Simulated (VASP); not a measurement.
Sn2F, 3 atoms in the cell. It takes space group P-3m1 (No. 164, trigonal). The conventional cell has a = 4.610 Å, b = 4.610 Å, c = 3.530 Å, α = 90.00°, β = 90.00°, γ = 120.00°. Sn (site symmetry 3m) has 6 F at 2.79 to 3.79 Å and 8 Sn at 3.14 to 3.53 Å within 3.8 Å. Within 3.8 Å of F (site symmetry -3m) lie 12 Sn at 2.79 to 3.79 Å and 2 F at 3.53 Å. The cell was generated, and may not be a known phase.

- Program: VASP 6.6.1
- Task: relaxation of cell and atoms
- Functional: PBE
- Potentials or basis: VASP PAW PBE potentials, release 64 (Sn_d, F)
- Cutoff: 600 eV
- k mesh: 6 × 6 × 6
- Occupations: gaussian, width 0.1 eV
- Spin: no spin polarisation
- Dipole correction: no
- Further INCAR settings: ALGO = Normal; EDIFF = 1e-06; IBRION = 2; EDIFFG = -0.04; NSW = 90; ISIF = 3

Potentials or basis: VASP PAW PBE potentials, release 64 (Sn_d, F).

Launch:

```sh
$ cat potpaw_PBE.64/Sn_d/POTCAR potpaw_PBE.64/F/POTCAR > POTCAR
$ mpirun -np 1 vasp_std > vasp.out
```

Hardware: 1 thread of Intel(R) Xeon(R) 6975P-C (Granite Rapids) (shared host).

How long does it take, and how much memory?

Run time: 2 min on 1 thread of Intel(R) Xeon(R) 6975P-C (Granite Rapids) (shared host), peak memory 0.24 GiB. Counts: scf iterations 71, k points 34, ion steps 9.
